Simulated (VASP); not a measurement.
Here is a VASP 6.6.1 calculation.

Contents of INCAR:

```
  PREC = Accurate
  ENCUT = 520
  EDIFF = 1E-6
  ISMEAR = 0
  SIGMA = 0.1
  LREAL = False
  LASPH = True
  NELM = 80
  ALGO = Normal
  ISIF = 2
  LWAVE = False
  LCHARG = False
  GGA = PE
  NBANDS = 18
```

Contents of KPOINTS:

```
Automatic mesh
0
Gamma
  18 18 18
```

The input POSCAR:

```
Si2W
1.0
   -1.6144976572      1.6144976572      3.9334138760
    1.6144976572     -1.6144976572      3.9334138760
    1.6144976572      1.6144976572     -3.9334138760
Si W
2 1
Direct
    0.3345744052      0.3345744052      0.0000000000
    0.6654255948      0.6654255948      0.0000000000
    0.0000000000      0.0000000000      0.0000000000
```

Potentials or basis: VASP PAW PBE potentials, release 64 (Si, W_sv).

Command:

```sh
$ cat potpaw_PBE.64/Si/POTCAR potpaw_PBE.64/W_sv/POTCAR > POTCAR
$ mpirun -np 1 vasp_std > vasp.out
```

What does it give for the pressure?

0.1 GPa.

Estimate the band gap on the k mesh.

zero (bands 11 and 12 overlap by 1.25 eV).

Predict the largest force.

0.004 eV/Å.

Forces on the atoms (eV/Å):
```
Si   0.000  0.000 -0.004
Si   0.000  0.000  0.004
W    0.000  0.000  0.000
```

Caveat: spin-orbit coupling is left out, which moves the levels of the heavy elements.

Timing: the PBE single point behind this (3 atoms in its input) took 4.4 min (wall time) on one MPI rank of Intel Xeon Platinum 8488C (Sapphire Rapids). The host was shared with other jobs, which can slow a run.
